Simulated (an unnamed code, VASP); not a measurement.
One calculation of SnSe2, two programs

```
Sn Se
1.0
     3.98860    0.00000    0.00000
    -1.99430    3.45423    0.00000
     0.00000    0.00000   30.06503
Sn Se
1 2
Direct
  0.00000 0.00000 0.29935
  0.33333 0.66667 0.34999
  0.66667 0.33333 0.24871
```

Change from the starting cell: hydrostatic strain +4.0%.

Alike in both runs: task single point; functional PBE; k mesh 12 × 12 × 1; occupations fermi-dirac, width 0.02 eV; no spin polarisation.

|  | VASP | unnamed code |
| --- | --- | --- |
| version | VASP 6.6.1 | unnamed code |
| potentials or method | VASP PAW PBE potentials, release 64 (Sn_d, Se) | plane waves, PAW |
| plane-wave cutoff (eV) | 520 | 420 |
| valence electrons in the cell | 26 | 46 |

```tsv
	VASP	unnamed code	unnamed code less VASP
gap on the k mesh at the Fermi level (eV)	0.97	0.97	+0.003
rms of the force components (eV/Å)	0.132	0.127	-0.0049
```

Atom by atom the forces differ by 0.005 eV/Å (rms over components). With one functional, cell and mesh, what is left measures potentials, basis and numerics. VASP's potentials hold 26 valence electrons a cell and the unnamed code's 46, so a difference there can come from the potentials and not from the codes.

Run times:

- unnamed code: 5.6 s of wall time on 2 threads of an AMD EPYC 7R13 (Zen 3), started by `dft run input.yaml --threads 2 --pin off --max-ram 20275MiB --backend cpu --events-out ev --progress --plain --runs-dir out`.

Each time is that of a single run on a shared host, so it is rough. A run may also have computed things that aren't shown. The unnamed code was a development build.
